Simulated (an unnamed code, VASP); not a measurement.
**WSe2 in VASP and in the unnamed code**

Contents of INCAR:

```
  ALGO = Normal
  EDIFF = 1E-6
  ENCUT = 520
  GGA = PE
  ISIF = 2
  ISMEAR = 0
  IVDW = 12
  LASPH = T
  LCHARG = F
  LREAL = F
  LWAVE = F
  NBANDS = 35
  NELM = 80
  PREC = Accurate
  SIGMA = 0.05
```

KPOINTS

```
k-points
0
Gamma
  12 12 2
```

The input POSCAR:

```
WSe2
1.0
    3.2790275592      0.0000000000      0.0000000000
   -1.6395137796      2.8397211660      0.0000000000
    0.0000000000      0.0000000000     12.7886113051
W Se
2 4
Direct
    0.3333333333      0.6666666667      0.2500000000
    0.6666666667      0.3333333333      0.7500000000
    0.1802666777      0.5546140978      0.6182912222
    0.6666666667      0.3333333333      0.1182912222
    0.3333333333      0.6666666667      0.8817087778
    0.6666666667      0.3333333333      0.3817087778
```

Input for the unnamed code:

```yaml
crystal:
  lattice:
    - [3.2790275592, 0.0, 0.0]
    - [-1.6395137796, 2.839721166, 0.0]
    - [0.0, 0.0, 12.7886113051]
  atoms:
    - { symbol: W, position: [0.3333333333, 0.6666666667, 0.25] }
    - { symbol: W, position: [0.6666666667, 0.3333333333, 0.75] }
    - { symbol: Se, position: [0.1802666777, 0.5546140978, 0.6182912222] }
    - { symbol: Se, position: [0.6666666667, 0.3333333333, 0.1182912222] }
    - { symbol: Se, position: [0.3333333333, 0.6666666667, 0.8817087778] }
    - { symbol: Se, position: [0.6666666667, 0.3333333333, 0.3817087778] }
basis:
  ecutwfc: 420
kpoints:
  mp_grid: { grid: [12, 12, 2] }
hamiltonian:
  xc: pbe
  dispersion: d3bj
scf:
  occupations: { method: gaussian, width: 0.05 }
output:
  forces: true
  stress: true
  eigenvalues: true
```

Alike in both runs: task single point; functional PBE; dispersion D3(BJ); k mesh 12 × 12 × 2; occupations gaussian, width 0.05 eV; no spin polarisation.

|  | VASP | unnamed code |
| --- | --- | --- |
| version | VASP 6.6.1 | unnamed code |
| potentials or method | VASP PAW PBE potentials, release 64 (W_sv, Se) | scalar-relativistic, plane waves, PAW |
| plane-wave cutoff (eV) | 520 | 420 |
| valence electrons in the cell | 52 | 92 |

VASP gave:

```
gap on the k mesh at the Fermi level (eV)                     : 0.84
least direct gap on the mesh (eV)                             : 1.38
pressure (GPa)                                                : 3.5
traceless stress, the component that is largest in VASP (GPa) : -8.60
rms of the force components (eV/Å)                            : 1.779
```

Task: Estimate the unnamed code's values.

Result: gap on the k mesh at the Fermi level (eV): 0.84; least direct gap on the mesh (eV): 1.39; pressure (GPa): 3.1; traceless stress, the component that is largest in VASP (GPa): -8.55; rms of the force components (eV/Å): 1.768.

Atom by atom the forces differ by 0.025 eV/Å (rms over components). VASP's potentials hold 52 valence electrons a cell and the unnamed code's 92, so a difference there can come from the potentials and not from the codes.

Neither program's run includes spin-orbit coupling.

Run times:

- unnamed code: 92 s of wall time on 1 thread of an Arm Neoverse V1, started by `dft run input.yaml --threads 1 --pin off --max-ram 2560MiB --backend cpu --events-out ev --progress --plain --runs-dir out`.

Each run was timed once on a host shared with other jobs, which can slow it. A time includes anything else that the run computed. The unnamed code was a development build.
